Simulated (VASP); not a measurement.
# ScB4 in VASP: single point with PBE

Aim: the single point of ScB4 with PBE.

Everything below comes from runs of VASP 6.6.1. Logs are shortened: lines on timing, memory, paths and dates and some standing lists are left out, and cuts for length are marked.

## (1) The cell of the first run

The cell holds a sheet with vacuum, 5 atoms: a = 3.125 Å, b = 3.125 Å, c = 18.000 Å, α = 90.00°, β = 90.00°, γ = 120.00°.

## (2) Single point, PBE

The input, INCAR:

```
SYSTEM = ScB4
PREC     = Accurate       ! precision mode
ENCUT    = 520            ! plane-wave cutoff, eV
EDIFF    = 1E-6           ! SCF threshold, eV
ISMEAR   = 0              ! smearing method
SIGMA    = 0.1            ! smearing width, eV
LREAL    = .False.        ! projectors in reciprocal space
LASPH    = .True.         ! aspherical terms in the spheres
NELM     = 60             ! most SCF steps
ALGO     = Normal         ! electronic algorithm
ISIF     = 2              ! what is computed and relaxed
LWAVE    = .False.        ! write WAVECAR
LCHARG   = .False.        ! write CHGCAR
LDIPOL   = .True.       
IDIPOL   = 3            
DIPOL    = 0.5 0.5 0.500
GGA      = PE             ! functional
NBANDS   = 20             ! bands
```

The input, KPOINTS:

```
Automatic mesh
0
Gamma
  6 6 1
  0 0 0
```

The input, POSCAR:

```
ScB4
1.0
    3.1254098400      0.0000000000      0.0000000000
   -1.5627049200      2.7066843200      0.0000000000
    0.0000000000      0.0000000000     18.0000000000
Sc B
1 4
Direct
    0.0000000000      0.0000000000      0.5000000000
    0.3333333300      0.6666666700      0.4103825100
    0.6666666700      0.3333333300      0.4103825100
    0.3333333300      0.6666666700      0.5896174900
    0.6666666700      0.3333333300      0.5896174900
```

Potentials or basis: VASP PAW PBE potentials, release 64 (Sc_sv, B).

Started as:

```sh
> cat potpaw_PBE.64/Sc_sv/POTCAR potpaw_PBE.64/B/POTCAR > POTCAR
> mpirun -np 1 vasp_std > vasp.out
```

OUTCAR:

```text
SYSTEM = ScB4
   PREC = Accurate
   ENCUT = 520
   EDIFF = 1E-6
   ISMEAR = 0
   LREAL = .False.
   LASPH = .True.
   NELM = 60
   ISIF = 2
   GGA = PE

 ion  position               nearest neighbor table
   1  0.000  0.000  0.500-   2 2.42   3 2.42   4 2.42   5 2.42   3 2.42   5 2.42   2 2.42   4 2.42
                             3 2.42   5 2.42   2 2.42   4 2.42
   2  0.333  0.667  0.410-   3 1.80   3 1.80   3 1.80   1 2.42   1 2.42   1 2.42
   3  0.667  0.333  0.410-   2 1.80   2 1.80   2 1.80   1 2.42   1 2.42   1 2.42
   4  0.333  0.667  0.590-   5 1.80   5 1.80   5 1.80   1 2.42   1 2.42   1 2.42
   5  0.667  0.333  0.590-   4 1.80   4 1.80   4 1.80   1 2.42   1 2.42   1 2.42

  LATTYP: Found a hexagonal cell.
 ALAT       =     3.1254098400
 C/A-ratio  =     5.7592446820

  Lattice vectors:

 A1 = (   3.1254098400,   0.0000000000,   0.0000000000)
 A2 = (  -1.5627049200,   2.7066843200,   0.0000000000)
 A3 = (   0.0000000000,   0.0000000000,  18.0000000000)

Analysis of symmetry for initial positions (statically):
=====================================================================
 Subroutine PRICEL returns:
 Original cell was already a primitive cell.

 Routine SETGRP: Setting up the symmetry group for a
 hexagonal supercell.

 Subroutine GETGRP returns: Found 24 space group operations
 (whereof 24 operations were pure point group operations)
 out of a pool of 24 trial point group operations.

The static configuration has the point symmetry D_6h.

Analysis of symmetry for dynamics (positions and initial velocities):
=====================================================================
 Subroutine PRICEL returns:
 Original cell was already a primitive cell.

 Routine SETGRP: Setting up the symmetry group for a
 hexagonal supercell.

 Subroutine GETGRP returns: Found 24 space group operations
 (whereof 24 operations were pure point group operations)
 out of a pool of 24 trial point group operations.

The dynamic configuration has the point symmetry D_6h.

 Subroutine INISYM returns: Found 24 space group operations
 (whereof 24 operations are pure point group operations),
 and found     1 'primitive' translations

----------------------------------------------------------------------------------------

                                     Primitive cell

  volume of cell :     152.2710

  direct lattice vectors                    reciprocal lattice vectors
     3.125409840  0.000000000  0.000000000     0.319958038  0.184727859  0.000000000
    -1.562704920  2.706684320  0.000000000     0.000000000  0.369455718  0.000000000
     0.000000000  0.000000000 18.000000000     0.000000000  0.000000000  0.055555556

  length of vectors
     3.125409840  3.125409841 18.000000000     0.369455719  0.369455718  0.055555556

  position of ions in fractional coordinates (direct lattice)
     0.000000000  0.000000000  0.500000000
     0.333333330  0.666666670  0.410382510
     0.666666670  0.333333330  0.410382510
     0.333333330  0.666666670  0.589617490
     0.666666670  0.333333330  0.589617490

  ion indices of the primitive-cell ions
   primitive index   ion index
                 1           1
                 2           2
                 3           3
                 4           4
                 5           5

----------------------------------------------------------------------------------------

 KPOINTS: Automatic mesh

Automatic generation of k-mesh.
 Grid dimensions read from file:
 generate k-points for:    6    6    1

 Generating k-lattice:

  Cartesian coordinates                     Fractional coordinates (reciprocal lattice)
     0.053326340  0.030787977  0.000000000     0.166666667  0.000000000  0.000000000
     0.000000000  0.061575953  0.000000000     0.000000000  0.166666667  0.000000000
     0.000000000  0.000000000  0.055555556     0.000000000  0.000000000  1.000000000

  Length of vectors
     0.061575953  0.061575953  0.055555556

  Shift w.r.t. Gamma in fractional coordinates (k-lattice)
     0.000000000  0.000000000  0.000000000

 Subroutine IBZKPT returns following result:
 ===========================================

 Found      7 irreducible k-points:

 Following reciprocal coordinates:
            Coordinates               Weight
  0.000000  0.000000  0.000000      1.000000
  0.166667  0.000000  0.000000      6.000000
  0.333333  0.000000  0.000000      6.000000
  0.500000  0.000000  0.000000      3.000000
  0.166667  0.166667  0.000000      6.000000
  0.333333  0.166667  0.000000     12.000000
  0.333333  0.333333  0.000000      2.000000
   k-points           NKPTS =      7   k-points in BZ     NKDIM =      7   number of bands    NBANDS=     20
   number of dos      NEDOS =    301   number of ions     NIONS =      5
   total plane-waves  NPLWV =  80640
   dimension x,y,z NGX =    24 NGY =   24 NGZ =  140
   dimension x,y,z NGXF=    48 NGYF=   48 NGZF=  280
   ions per type =               1   4
   NGX,Y,Z   is equivalent  to a cutoff of  12.77, 12.77, 12.93 a.u.
   NGXF,Y,Z  is equivalent  to a cutoff of  25.53, 25.53, 25.86 a.u.
 SYSTEM =  ScB4
   PREC   = accura    normal or accurate (medium, high low for compatibility)
   ISTART =      0    job   : 0-new  1-cont  2-samecut
   ICHARG =      2    charge: 1-file 2-atom 10-const
   ISPIN  =      1    spin polarized calculation?
   LNONCOLLINEAR =      F non collinear calculations
   LSORBIT =      F    spin-orbit coupling
   LASPH  =      T    aspherical Exc in radial PAW
   ENCUT  =  520.0 eV  38.22 Ry    6.18 a.u.   5.81  5.81 33.47*2*pi/ulx,y,z
   NELM   =     60;   NELMIN=  2; NELMDL= -5     # of ELM steps
   EDIFF  = 0.1E-05   stopping-criterion for ELM
   LREAL  =      F    real-space projection
   EDIFFG = 0.1E-04   stopping-criterion for IOM
   NSW    =      0    number of steps for IOM
   IBRION =     -1    ionic relax: 0-MD 1-quasi-New 2-CG
   NFREE  =      0    steps in history (QN), initial steepest desc. (CG)
   ISIF   =      2    stress and relaxation
   ISYM   =      2    0-nonsym 1-usesym 2-fastsym
   POTIM  = 0.5000    time-step for ionic-motion
   TEBEG  =    0.0;   TEEND  =   0.0 temperature during run
   PSTRESS=    0.0 pullay stress
   NELECT =      23.0000    total number of electrons
   NUPDOWN=      -1.0000    fix difference up-down
   EMIN   =  10.00;   EMAX   =-10.00  energy-range for DOS
   EFERMI =   0.00;   METHOD = LEGACY
   ISMEAR =     0;   SIGMA  =   0.10  broadening in eV -4-tet -1-fermi 0-gaus
   EFERMI_NEDOS =   21; number of points for ismear=-14 and -15
   IALGO  =     38    algorithm
   IMIX   =      4    mixing-type and parameters
     AMIX     =   0.40;   BMIX     =  1.00
     AMIX_MAG =   1.60;   BMIX_MAG =  1.00
  volume/ion in A,a.u.               =      30.45       205.52
  Fermi-wavevector in a.u.,A,eV,Ry     =   0.871857  1.647570 10.342251  0.760134
  Thomas-Fermi vector in A             =   1.991024
   LORBIT       =      0    0 simple, 1 ext, 2 COOP (PROOUT), +10 PAW based schemes
   GGA     = PE    functional components
   LHFCALC =     F    Hartree Fock is set to
   AEXX    =    0.0000 exact exchange contribution
   IVDW    =     0    specifies the selected vdW correction
   LEPSILON=     F    determine dielectric tensor
   LRPA    =     F    only Hartree local field effects (RPA)
 non-spin polarized calculation
 Gauss-broadening in eV      SIGMA  =   0.10
  energy-cutoff  :      520.00
  volume of cell :      152.27
 maximum number of plane-waves:      4116
 NGX is ok and might be reduce to    24
   NGX = 11   NGY = 11   NGZ = 67

 number of electron      23.0000001 magnetization

 dipolmoment           0.000000      0.000000     -0.000000 electrons x Angstroem

 Free energy of the ion-electron system (eV)
  ---------------------------------------------------
  ext. energy  EPLUGINS =         0.00000000
  ---------------------------------------------------
  free energy    TOTEN  =       -32.27625604 eV

  energy without entropy =      -32.27242735  energy(sigma->0) =      -32.27434169

 E-fermi :  -2.4067     XC(G=0):  -4.3911

 val. band max:       -2.5073983474   @ k =   0.5000   0.0000   0.0000
 cond. band min:      -2.2899748072   @ k =   0.3333   0.3333   0.0000
 fundamental gap:      0.2174235401
 Fermi energy:        -2.4067318926

 k-point     1 :       0.0000    0.0000    0.0000
  band No.  band energies     occupation
      1     -50.4513      2.00000
      2     -29.2618      2.00000
      3     -28.9141      2.00000
      4     -28.9141      2.00000
      5     -13.2370      2.00000
      6     -11.9154      2.00000
[... 12 lines left out ...]
     19       3.1275      0.00000
     20       4.2656      0.00000

 k-point     2 :       0.1667    0.0000    0.0000
  band No.  band energies     occupation
      1     -50.4315      2.00000
      2     -29.2288      2.00000
      3     -29.0634      2.00000
      4     -28.9462      2.00000
      5     -12.7308      2.00000
      6     -11.6132      2.00000
[... 12 lines left out ...]
     19       3.7279      0.00000
     20       4.7509      0.00000

 k-point     3 :       0.3333    0.0000    0.0000
  band No.  band energies     occupation
      1     -50.3916      2.00000
      2     -29.3506      2.00000
      3     -29.1619      2.00000
      4     -29.0097      2.00000
      5     -11.3376      2.00000
      6     -10.7409      2.00000
[... 12 lines left out ...]
     19       4.8944      0.00000
     20       5.0239      0.00000

 k-point     4 :       0.5000    0.0000    0.0000
  band No.  band energies     occupation
      1     -50.3716      2.00000
      2     -29.4891      2.00000
      3     -29.1281      2.00000
      4     -29.0411      2.00000
      5      -9.8475      2.00000
      6      -9.4244      2.00000
[... 12 lines left out ...]
     19       4.4928      0.00000
     20       5.7887      0.00000

 k-point     5 :       0.1667    0.1667    0.0000
  band No.  band energies     occupation
      1     -50.4016      2.00000
      2     -29.2521      2.00000
      3     -29.1787      2.00000
      4     -29.0232      2.00000
      5     -11.7817      2.00000
      6     -11.0178      2.00000
[... 12 lines left out ...]
     19       4.9066      0.00000
     20       4.9751      0.00000

 k-point     6 :       0.3333    0.1667    0.0000
  band No.  band energies     occupation
      1     -50.3716      2.00000
      2     -29.4157      2.00000
      3     -29.1283      2.00000
      4     -29.1195      2.00000
      5     -10.0791      2.00000
      6      -9.9248      2.00000
[... 12 lines left out ...]
     19       5.2528      0.00000
     20       6.6414      0.00000

 k-point     7 :       0.3333    0.3333    0.0000
  band No.  band energies     occupation
      1     -50.3616      2.00000
      2     -29.3123      2.00000
      3     -29.3123      2.00000
      4     -29.1114      2.00000
      5      -8.6865      2.00000
      6      -8.6865      2.00000
[... 12 lines left out ...]
     19       5.4297      0.00000
     20       6.7212      0.00000

------------------------ aborting loop because EDIFF is reached ----------------------------------------

 vacuum level on the upper side and lower side of the slab       (xc-potential included)        -0.118        -0.118

  FORCE on cell =-STRESS in cart. coord.  units (eV):
  Direction    XX          YY          ZZ          XY          YZ          ZX
  --------------------------------------------------------------------------------------
  -------------------------------------------------------------------------------------
  Total       -0.2241470     -0.2241470      1.4643138      0.0000000      0.0000000      0.0000000
  in kB       -2.3584488     -2.3584488     15.4073399      0.0000000      0.0000000      0.0000000
  external PRESSURE =       3.5634808 kB  Pullay stress =       0.0000000 kB

 VOLUME and BASIS-vectors are now :
 -----------------------------------------------------------------------------
  energy-cutoff  :      520.00
  volume of cell :      152.27
      direct lattice vectors                 reciprocal lattice vectors
     3.125409840  0.000000000  0.000000000     0.319958038  0.184727859  0.000000000
    -1.562704920  2.706684320  0.000000000     0.000000000  0.369455718  0.000000000
     0.000000000  0.000000000 18.000000000     0.000000000  0.000000000  0.055555556

 POSITION                                       TOTAL-FORCE (eV/Angst)
 -----------------------------------------------------------------------------------
      0.00000      0.00000      9.00000         0.000000      0.000000     -0.000000
     -0.00000      1.80446      7.38689         0.000000      0.000000     -0.231369
      1.56270      0.90223      7.38689        -0.000000      0.000000     -0.231369
     -0.00000      1.80446     10.61311         0.000000      0.000000      0.231369
      1.56270      0.90223     10.61311        -0.000000     -0.000000      0.231369
 -----------------------------------------------------------------------------------
    total drift:                               -0.000000     -0.000000      0.000000

  FREE ENERGIE OF THE ION-ELECTRON SYSTEM (eV)
  ---------------------------------------------------
  free  energy   TOTEN  =       -32.2762560387 eV

  energy  without entropy=      -32.2724273487  energy(sigma->0) =      -32.27434169

 vacuum level on the upper side and lower side of the slab         3.292         3.292
```

Run time: 60 s. Hardware: 1 thread of AMD EPYC 7R13, shared host; peak memory 0.23 GiB.

What came out:

* Free energy: -32.2763 eV
* Largest force: 0.231 eV/Å

Forces in eV/Å, atoms in the order of the input:
```
Sc   0.000  0.000  0.000
B    0.000  0.000 -0.231
B    0.000  0.000 -0.231
B    0.000  0.000  0.231
B    0.000  0.000  0.231
```

Levels at points of the mesh, in eV from the Fermi level:
```tsv
k point	band 10	band 11	band 12	band 13	band 14	band 15
(0.00, 0.00, 0.00)	-0.48	1.03	1.03	2.24	2.72	2.72
(0.50, 0.00, 0.00)	-1.26	-1.12	-0.10	0.16	4.04	4.18
```

Caveat: the k points lie up to 0.39 Å⁻¹ apart.
